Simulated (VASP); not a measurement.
# Nb3C5 (Cmcm) in VASP: single point with PBE

Aim: the single point of Nb3C5 with PBE.

Everything below comes from runs of VASP 6.6.1. Logs are shortened: lines on timing, memory, paths and dates and some standing lists are left out, and cuts for length are marked.

## Step 1: The cell of the first run

The structure is orthorhombic, space group Cmcm (No. 63). The conventional cell has a = 4.221 Å, b = 10.821 Å, c = 9.765 Å, α = 90.00°, β = 90.00°, γ = 90.00°. Within 2.9 Å of Nb (site symmetry m) lie 6 C at 2.11 to 2.81 Å. Within 2.8 Å of Nb (site symmetry m2m) lie 6 C at 2.13 to 2.25 Å. Within 1.7 Å of C (site symmetry m) lie 1 C at 1.30 Å. C (site symmetry m) has 4 Nb at 2.11 to 2.13 Å and 4 C at 2.89 to 2.93 Å within 3.0 Å. Within 3.0 Å of C (site symmetry m2m) lie 4 Nb at 2.11 to 2.16 Å and 6 C at 2.88 to 2.93 Å.

## Step 2: Single point, PBE

File INCAR:

```
SYSTEM = Nb3C5
PREC = Accurate
ENCUT = 520
EDIFF = 1E-6
ISMEAR = 0
SIGMA = 0.1
LREAL = Auto
LASPH = .TRUE.
NELM = 100
ALGO = Normal
ISIF = 2
LWAVE = .FALSE.
LCHARG = .FALSE.
GGA = PE
NBANDS = 73
```

File KPOINTS:

```
regular mesh
0
G
  8 8 4
  0 0 0
```

File POSCAR:

```
Nb3C5
1.0
    2.1103713408     -5.4106217227      0.0000000000
    2.1103713408      5.4106217227      0.0000000000
    0.0000000000      0.0000000000      9.7646997211
Nb C
6 10
Direct
    0.1509167651      0.8490832349      0.4629451023
    0.1509167651      0.8490832349      0.0370548977
    0.7281083237      0.2718916763      0.2500000000
    0.8490832349      0.1509167651      0.5370548977
    0.8490832349      0.1509167651      0.9629451023
    0.2718916763      0.7281083237      0.7500000000
    0.9270099956      0.0729900044      0.3167834487
    0.6672434371      0.3327565629      0.4578418687
    0.9270099956      0.0729900044      0.1832165513
    0.6672434371      0.3327565629      0.0421581313
    0.0729900044      0.9270099956      0.6832165513
    0.3327565629      0.6672434371      0.5421581313
    0.0729900044      0.9270099956      0.8167834487
    0.3327565629      0.6672434371      0.9578418687
    0.1860181718      0.8139818282      0.2500000000
    0.8139818282      0.1860181718      0.7500000000
```

Potentials or basis: VASP PAW PBE potentials, release 64 (Nb_sv, C).

Launch:

```bash
$ cat potpaw_PBE.64/Nb_sv/POTCAR potpaw_PBE.64/C/POTCAR > POTCAR
$ mpirun -np 1 vasp_std > vasp.out
```

OUTCAR:

```text
SYSTEM = Nb3C5
   PREC = Accurate
   ENCUT = 520
   EDIFF = 1E-6
   ISMEAR = 0
   LREAL = Auto
   LASPH = .TRUE.
   NELM = 100
   ISIF = 2
   GGA = PE

 ion  position               nearest neighbor table
   1  0.151  0.849  0.463-  15 2.11  12 2.11   8 2.12   8 2.12  11 2.31
   2  0.151  0.849  0.037-  15 2.11  14 2.11  10 2.12  10 2.12  13 2.31
   3  0.728  0.272  0.250-   8 2.13  10 2.13  15 2.16  15 2.16   7 2.25   9 2.25
   4  0.849  0.151  0.537-  16 2.11   8 2.11  12 2.12  12 2.12   7 2.31
   5  0.849  0.151  0.963-  16 2.11  10 2.11  14 2.12  14 2.12   9 2.31
   6  0.272  0.728  0.750-  12 2.13  14 2.13  16 2.16  16 2.16  11 2.25  13 2.25
   7  0.927  0.073  0.317-   9 1.30   3 2.25   4 2.31
   8  0.667  0.333  0.458-   4 2.11   1 2.12   1 2.12   3 2.13
   9  0.927  0.073  0.183-   7 1.30   3 2.25   5 2.31
  10  0.667  0.333  0.042-   5 2.11   2 2.12   2 2.12   3 2.13
  11  0.073  0.927  0.683-  13 1.30   6 2.25   1 2.31
  12  0.333  0.667  0.542-   1 2.11   4 2.12   4 2.12   6 2.13
  13  0.073  0.927  0.817-  11 1.30   6 2.25   2 2.31
  14  0.333  0.667  0.958-   2 2.11   5 2.12   5 2.12   6 2.13
  15  0.186  0.814  0.250-   1 2.11   2 2.11   3 2.16   3 2.16
  16  0.814  0.186  0.750-   4 2.11   5 2.11   6 2.16   6 2.16

  LATTYP: Found a base centered orthorhombic cell.
 ALAT       =     4.2207426816
 B/A-ratio  =     2.5638244882
 C/A-ratio  =     2.3135027311

  Lattice vectors:

 A1 = (   2.1103713408,  -5.4106217227,   0.0000000000)
 A2 = (   2.1103713408,   5.4106217227,   0.0000000000)
 A3 = (   0.0000000000,   0.0000000000,   9.7646997211)

Analysis of symmetry for initial positions (statically):
=====================================================================
 Subroutine PRICEL returns:
 Original cell was already a primitive cell.

 Routine SETGRP: Setting up the symmetry group for a
 base centered orthorhombic supercell.

 Subroutine GETGRP returns: Found  8 space group operations
 (whereof  4 operations were pure point group operations)
 out of a pool of  8 trial point group operations.

The static configuration has the point symmetry C_2h.
 The point group associated with its full space group is D_2h.

Analysis of symmetry for dynamics (positions and initial velocities):
=====================================================================
 Subroutine PRICEL returns:
 Original cell was already a primitive cell.

 Routine SETGRP: Setting up the symmetry group for a
 base centered orthorhombic supercell.

 Subroutine GETGRP returns: Found  8 space group operations
 (whereof  4 operations were pure point group operations)
 out of a pool of  8 trial point group operations.

The dynamic configuration has the point symmetry C_2h.
 The point group associated with its full space group is D_2h.

 Subroutine INISYM returns: Found  8 space group operations
 (whereof  4 operations are pure point group operations),
 and found     1 'primitive' translations

----------------------------------------------------------------------------------------

                                     Primitive cell

  volume of cell :     222.9949

  direct lattice vectors                    reciprocal lattice vectors
     2.110371341 -5.410621723  0.000000000     0.236925128 -0.092410822  0.000000000
     2.110371341  5.410621723  0.000000000     0.236925128  0.092410822  0.000000000
     0.000000000  0.000000000  9.764699721     0.000000000  0.000000000  0.102409703

  length of vectors
     5.807623836  5.807623836  9.764699721     0.254309410  0.254309410  0.102409703

  position of ions in fractional coordinates (direct lattice)
     0.150916765  0.849083235  0.462945102
     0.150916765  0.849083235  0.037054898
     0.728108324  0.271891676  0.250000000
     0.849083235  0.150916765  0.537054898
     0.849083235  0.150916765  0.962945102
     0.271891676  0.728108324  0.750000000
[... 8 lines left out ...]
     0.186018172  0.813981828  0.250000000
     0.813981828  0.186018172  0.750000000

  ion indices of the primitive-cell ions
   primitive index   ion index
                 1           1
                 2           2
                 3           3
                 4           4
                 5           5
                 6           6
[... 8 lines left out ...]
                15          15
                16          16

----------------------------------------------------------------------------------------

 KPOINTS: regular mesh

Automatic generation of k-mesh.
 Grid dimensions read from file:
 generate k-points for:    8    8    4

 Generating k-lattice:

  Cartesian coordinates                     Fractional coordinates (reciprocal lattice)
     0.029615641 -0.011551353  0.000000000     0.125000000  0.000000000  0.000000000
     0.029615641  0.011551353  0.000000000     0.000000000  0.125000000  0.000000000
     0.000000000  0.000000000  0.025602426     0.000000000  0.000000000  0.250000000

  Length of vectors
     0.031788676  0.031788676  0.025602426

  Shift w.r.t. Gamma in fractional coordinates (k-lattice)
     0.000000000  0.000000000  0.000000000

 Subroutine IBZKPT returns following result:
 ===========================================

 Found     63 irreducible k-points:

 Following reciprocal coordinates:
            Coordinates               Weight
  0.000000  0.000000  0.000000      1.000000
  0.125000  0.000000  0.000000      4.000000
  0.250000  0.000000  0.000000      4.000000
  0.375000 -0.000000  0.000000      4.000000
  0.500000  0.000000  0.000000      2.000000
  0.125000  0.125000  0.000000      2.000000
[... 16 lines left out ...]
  0.125000  0.000000  0.250000      8.000000
  0.250000  0.000000  0.250000      8.000000
 [... further k-points ...]
   k-points           NKPTS =     63   k-points in BZ     NKDIM =     63   number of bands    NBANDS=     73
   number of dos      NEDOS =    301   number of ions     NIONS =     16
   total plane-waves  NPLWV = 184320
   dimension x,y,z NGX =    48 NGY =   48 NGZ =   80
   dimension x,y,z NGXF=    96 NGYF=   96 NGZF=  160
   ions per type =               6  10
   NGX,Y,Z   is equivalent  to a cutoff of  13.74, 13.74, 13.62 a.u.
   NGXF,Y,Z  is equivalent  to a cutoff of  27.48, 27.48, 27.24 a.u.
 SYSTEM =  Nb3C5
   PREC   = accura    normal or accurate (medium, high low for compatibility)
   ISTART =      0    job   : 0-new  1-cont  2-samecut
   ICHARG =      2    charge: 1-file 2-atom 10-const
   ISPIN  =      1    spin polarized calculation?
   LNONCOLLINEAR =      F non collinear calculations
   LSORBIT =      F    spin-orbit coupling
   LASPH  =      T    aspherical Exc in radial PAW
   ENCUT  =  520.0 eV  38.22 Ry    6.18 a.u.  10.80 10.80 18.16*2*pi/ulx,y,z
   NELM   =    100;   NELMIN=  2; NELMDL= -5     # of ELM steps
   EDIFF  = 0.1E-05   stopping-criterion for ELM
   LREAL  =      T    real-space projection
   EDIFFG = 0.1E-04   stopping-criterion for IOM
   NSW    =      0    number of steps for IOM
   IBRION =     -1    ionic relax: 0-MD 1-quasi-New 2-CG
   NFREE  =      0    steps in history (QN), initial steepest desc. (CG)
   ISIF   =      2    stress and relaxation
   ISYM   =      2    0-nonsym 1-usesym 2-fastsym
   POTIM  = 0.5000    time-step for ionic-motion
   TEBEG  =    0.0;   TEEND  =   0.0 temperature during run
   PSTRESS=    0.0 pullay stress
   NELECT =     118.0000    total number of electrons
   NUPDOWN=      -1.0000    fix difference up-down
   EMIN   =  10.00;   EMAX   =-10.00  energy-range for DOS
   EFERMI =   0.00;   METHOD = LEGACY
   ISMEAR =     0;   SIGMA  =   0.10  broadening in eV -4-tet -1-fermi 0-gaus
   EFERMI_NEDOS =   21; number of points for ismear=-14 and -15
   IALGO  =     38    algorithm
   IMIX   =      4    mixing-type and parameters
     AMIX     =   0.40;   BMIX     =  1.00
     AMIX_MAG =   1.60;   BMIX_MAG =  1.00
  volume/ion in A,a.u.               =      13.94        94.05
  Fermi-wavevector in a.u.,A,eV,Ry     =   1.324150  2.502281 23.856091  1.753373
  Thomas-Fermi vector in A             =   2.453706
   LORBIT       =      0    0 simple, 1 ext, 2 COOP (PROOUT), +10 PAW based schemes
   GGA     = PE    functional components
   LHFCALC =     F    Hartree Fock is set to
   AEXX    =    0.0000 exact exchange contribution
   IVDW    =     0    specifies the selected vdW correction
   LEPSILON=     F    determine dielectric tensor
   LRPA    =     F    only Hartree local field effects (RPA)
 non-spin polarized calculation
 Gauss-broadening in eV      SIGMA  =   0.10
  energy-cutoff  :      520.00
  volume of cell :      222.99
 maximum number of plane-waves:      6030
 NGX is ok and might be reduce to    48

 number of electron     117.9999999 magnetization

 Free energy of the ion-electron system (eV)
  ---------------------------------------------------
  ext. energy  EPLUGINS =         0.00000000
  ---------------------------------------------------
  free energy    TOTEN  =      -146.82074261 eV

  energy without entropy =     -146.78333375  energy(sigma->0) =     -146.80203818

 E-fermi :   6.3954     XC(G=0): -10.7902

 val. band max:        6.3953475917   @ k =   0.3750   0.3750   0.2500
 cond. band min:       6.4060414047   @ k =   0.3750   0.2500   0.2500
 fundamental gap:      0.0106938130
 Fermi energy:         6.3953717727

 k-point     1 :       0.0000    0.0000    0.0000
  band No.  band energies     occupation
      1     -48.6197      2.00000
      2     -48.5991      2.00000
      3     -48.5499      2.00000
      4     -48.5434      2.00000
      5     -48.4841      2.00000
      6     -48.4695      2.00000
[... 63 lines left out ...]
     70       8.9448      0.00000
     71       9.4072      0.00000

 k-point     2 :       0.1250    0.0000    0.0000
  band No.  band energies     occupation
      1     -48.6160      2.00000
      2     -48.5970      2.00000
      3     -48.5503      2.00000
      4     -48.5454      2.00000
      5     -48.4857      2.00000
      6     -48.4710      2.00000
[... 63 lines left out ...]
     70       9.0112      0.00000
     71       9.1774      0.00000

 k-point     3 :       0.2500    0.0000    0.0000
  band No.  band energies     occupation
      1     -48.6058      2.00000
      2     -48.5910      2.00000
      3     -48.5529      2.00000
      4     -48.5512      2.00000
      5     -48.4888      2.00000
      6     -48.4751      2.00000
[... 1543 lines left out ...]
     70       8.9958      0.00000
     71       9.3532      0.00000

 k-point    24 :       0.2500    0.0000    0.2500
  band No.  band energies     occupation
      1     -48.6039      2.00000
      2     -48.5934      2.00000
      3     -48.5525      2.00000
      4     -48.5514      2.00000
      5     -48.4866      2.00000
      6     -48.4770      2.00000
[... 63 lines left out ...]
     70       9.0880      0.00000
     71       9.3593      0.00000

 [... further k-points ...]

 [bands above 71 left out]

------------------------ aborting loop because EDIFF is reached ----------------------------------------

  FORCE on cell =-STRESS in cart. coord.  units (eV):
  Direction    XX          YY          ZZ          XY          YZ          ZX
  --------------------------------------------------------------------------------------
  -------------------------------------------------------------------------------------
  Total       -0.3889281     -0.3043338     -0.2064650      0.0000000      0.0000000      0.0000000
  in kB       -2.7943765     -2.1865820     -1.4834133      0.0000000      0.0000000      0.0000000
  external PRESSURE =      -2.1547906 kB  Pullay stress =       0.0000000 kB

 VOLUME and BASIS-vectors are now :
 -----------------------------------------------------------------------------
  energy-cutoff  :      520.00
  volume of cell :      222.99
      direct lattice vectors                 reciprocal lattice vectors
     2.110371341 -5.410621723  0.000000000     0.236925128 -0.092410822  0.000000000
     2.110371341  5.410621723  0.000000000     0.236925128  0.092410822  0.000000000
     0.000000000  0.000000000  9.764699721     0.000000000  0.000000000  0.102409703

 POSITION                                       TOTAL-FORCE (eV/Angst)
 -----------------------------------------------------------------------------------
      2.11037      3.77751      4.52052         0.000000     -0.017689      0.005530
      2.11037      3.77751      0.36183         0.000000     -0.017689     -0.005530
      2.11037     -2.46842      2.44117         0.000000     -0.000519      0.000000
      2.11037     -3.77751      5.24418         0.000000      0.017689     -0.005530
      2.11037     -3.77751      9.40287         0.000000      0.017689      0.005530
      2.11037      2.46842      7.32352         0.000000      0.000519      0.000000
[... 8 lines left out ...]
      2.11037      3.39767      2.44117         0.000000     -0.004250      0.000000
      2.11037     -3.39767      7.32352         0.000000      0.004250      0.000000
 -----------------------------------------------------------------------------------
    total drift:                                0.000000      0.000000     -0.000000

  FREE ENERGIE OF THE ION-ELECTRON SYSTEM (eV)
  ---------------------------------------------------
  free  energy   TOTEN  =      -146.8207426126 eV

  energy  without entropy=     -146.7833337547  energy(sigma->0) =     -146.80203818
```

Wall time 33 min (1 thread of Intel Xeon 6975P-C (Granite Rapids), shared host); peak memory 0.82 GiB.

What came out:

```yaml
Free_energy: -146.8207 eV
Pressure: -0.2 GPa
Largest_force: 0.106 eV/Å
Band_gap_on_the_k_mesh: zero (bands 59 and 60 overlap by 1.29 eV)
```

Forces on the atoms (eV/Å):
```
Nb   0.000 -0.018  0.006
Nb   0.000 -0.018 -0.006
Nb   0.000 -0.001  0.000
Nb   0.000  0.018 -0.006
Nb   0.000  0.018  0.006
Nb   0.000  0.001  0.000
C    0.000  0.007  0.106
C    0.000 -0.008  0.002
C    0.000  0.007 -0.106
C    0.000 -0.008 -0.002
C    0.000 -0.007 -0.106
C    0.000  0.008 -0.002
C    0.000 -0.007  0.106
C    0.000  0.008  0.002
C    0.000 -0.004  0.000
C    0.000  0.004  0.000
```

Levels at points of the mesh, in eV from the Fermi level:
```csv
k point,band 57,band 58,band 59,band 60,band 61,band 62
"(0.00, 0.00, 0.00)",-0.55,-0.42,-0.37,0.26,0.81,1.02
"(0.50, 0.00, 0.00)",-1.25,-0.91,-0.85,-0.53,1.50,1.64
"(0.50, 0.50, 0.00)",-0.36,-0.29,-0.25,0.46,0.83,1.03
"(0.00, 0.00, 0.50)",0.07,0.07,0.21,0.21,0.64,0.64
"(0.50, 0.00, 0.50)",-1.42,-1.42,-0.01,-0.01,1.03,1.03
"(0.50, 0.50, 0.50)",-0.12,-0.12,0.76,0.76,0.86,0.86
```
